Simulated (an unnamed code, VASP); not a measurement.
# TaN: VASP beside the unnamed code

File INCAR:

```
SYSTEM = TaN
  ALGO = Normal
  EDIFF = 1E-6
  ENCUT = 520
  GGA = PE
  ISIF = 2
  ISMEAR = 0
  LASPH = .True.
  LCHARG = .True.
  LELF = .True.
  LREAL = .False.
  LVHAR = .True.
  LWAVE = .False.
  NBANDS = 24
  NELM = 80
  PREC = Accurate
  SIGMA = 0.15
```

Contents of KPOINTS:

```
k-points
0
Gamma
  15 15 8
  0 0 0
```

POSCAR

```
TaN
1.0
    3.0337489470      0.0000000000      0.0000000000
   -1.5168744735      2.6273036568      0.0000000000
    0.0000000000      0.0000000000      6.5603309571
Ta N
2 2
Direct
    0.3333333333      0.6666666667      0.0304880884
    0.6666666667      0.3333333333      0.5304880884
    0.3333333333      0.6666666667      0.3545119116
    0.6666666667      0.3333333333      0.8545119116
```

Input for the unnamed code:

```yaml
crystal:
  lattice:
    - [3.033748947, 0.0, 0.0]
    - [-1.5168744735, 2.6273036568, 0.0]
    - [0.0, 0.0, 6.5603309571]
  atoms:
    - { symbol: Ta, position: [0.3333333333, 0.6666666667, 0.0304880884] }
    - { symbol: Ta, position: [0.6666666667, 0.3333333333, 0.5304880884] }
    - { symbol: "N", position: [0.3333333333, 0.6666666667, 0.3545119116] }
    - { symbol: "N", position: [0.6666666667, 0.3333333333, 0.8545119116] }
basis:
  ecutwfc: 520.0
kpoints:
  mp_grid: { grid: [15, 15, 8] }
hamiltonian:
  xc: pbe
  pseudopotentials: { kind: paw, paw: { folder: soft_1 } }
scf:
  occupations: { method: gaussian, width: 0.15 }
output:
  forces: true
  stress: true
  eigenvalues: true
```

Change from the starting cell: strain +e along x and -e along y +0.0000, strain +e along z and -e/2 along x and y +0.0750.

Alike in both runs: task single point; functional PBE; k mesh 15 × 15 × 8; occupations gaussian, width 0.15 eV; no spin polarisation.

```csv
,VASP,unnamed code
version,VASP 6.6.1,unnamed code
potentials or method,"VASP PAW PBE potentials, release 64 (Ta_pv, N)","scalar-relativistic, plane waves, PAW"
plane-wave cutoff (eV),520,520
valence electrons in the cell,32,36
```

The unnamed code gave:

* gap on the k mesh at the Fermi level (eV): none
* pressure (GPa): -2.3
* traceless stress, the component that is largest in VASP (GPa): -26.06
* rms of the force components (eV/Å): 0.825

**Question.** What did VASP give for the same quantities?

**Answer.** gap on the k mesh at the Fermi level (eV): none; pressure (GPa): -1.8; traceless stress, the component that is largest in VASP (GPa): -25.92; rms of the force components (eV/Å): 0.837.

Atom by atom the forces differ by 0.012 eV/Å (rms over components). A gap of «none» marks a metal or a gap that the smearing closes. VASP's potentials hold 32 valence electrons a cell and the unnamed code's 36, so a difference there can come from the potentials and not from the codes.

Neither program's run includes spin-orbit coupling.

Cost of the runs:

|  | VASP | unnamed code |
| --- | --- | --- |
| wall time | not given | 16 s |
| run on | 1 core | 2 threads |
| processor | Intel Xeon 6975P-C (Granite Rapids) | Arm Neoverse N1 |
| launch command | `mpirun -np 1 vasp_std > vasp.out` | `dft run input.yaml --threads 2 --pin off --max-ram 4096MiB --backend cpu --events-out ev --progress --plain --runs-dir out` |

Each time is that of a single run on a host shared with other jobs, which can slow it. A time includes anything else that the run computed. The unnamed code was a development build.
